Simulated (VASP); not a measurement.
Input of a VASP 6.6.1 run:

Contents of INCAR:

```
ALGO = Normal ; EDIFF = 1E-6
ENCUT = 500 ; GGA = CA
GGA_COMPAT = F ; ISIF = 2
ISMEAR = -1 ; LASPH = T
LCHARG = F ; LREAL = F
LWAVE = F ; NBANDS = 14
NELM = 120 ; PREC = Accurate
SIGMA = 0.1
```

File KPOINTS:

```
k-points
0
Gamma
  7 7 7
```

Contents of POSCAR:

```
Al
1.0
   -2.2212000000      2.2212000000      5.5418000000
    2.2212000000     -2.2212000000      5.5418000000
    2.2212000000      2.2212000000     -5.5418000000
Al
4
Direct
    0.7500000000      0.2500000000      0.5000000000
    0.2500000000      0.7500000000      0.5000000000
    0.3957200000      0.3957200000      0.0000000000
    0.6042800000      0.6042800000      0.0000000000
```

Potentials or basis: VASP PAW LDA potentials, release 64 (Al).

The run is started by

```sh
$ cat potpaw_LDA.64/Al/POTCAR > POTCAR
$ mpirun -np 1 vasp_std > vasp.out
```

Task: What does it give for the pressure?

Result: -2.9 GPa.

Task: Predict the largest force.

Result: 2.020 eV/Å.

Task: Estimate the band gap on the k mesh.

Result: Zero (band 6 reaches 3.93 eV, above the bottom of band 7 at 1.85 eV).

Forces on the atoms (eV/Å):
```
Al   0.000  0.000  0.000
Al   0.000  0.000  0.000
Al   0.000  0.000 -2.020
Al   0.000  0.000  2.020
```

Caveat: forces of over 1 eV/Å act on the atoms, so gaps and moduli don't describe the material at rest.

Timing: the LDA single point behind this (4 atoms in its input) took 34 s of wall time on one MPI rank of Intel Xeon 6975P-C (Granite Rapids). The host was shared with other jobs, which can slow a run.
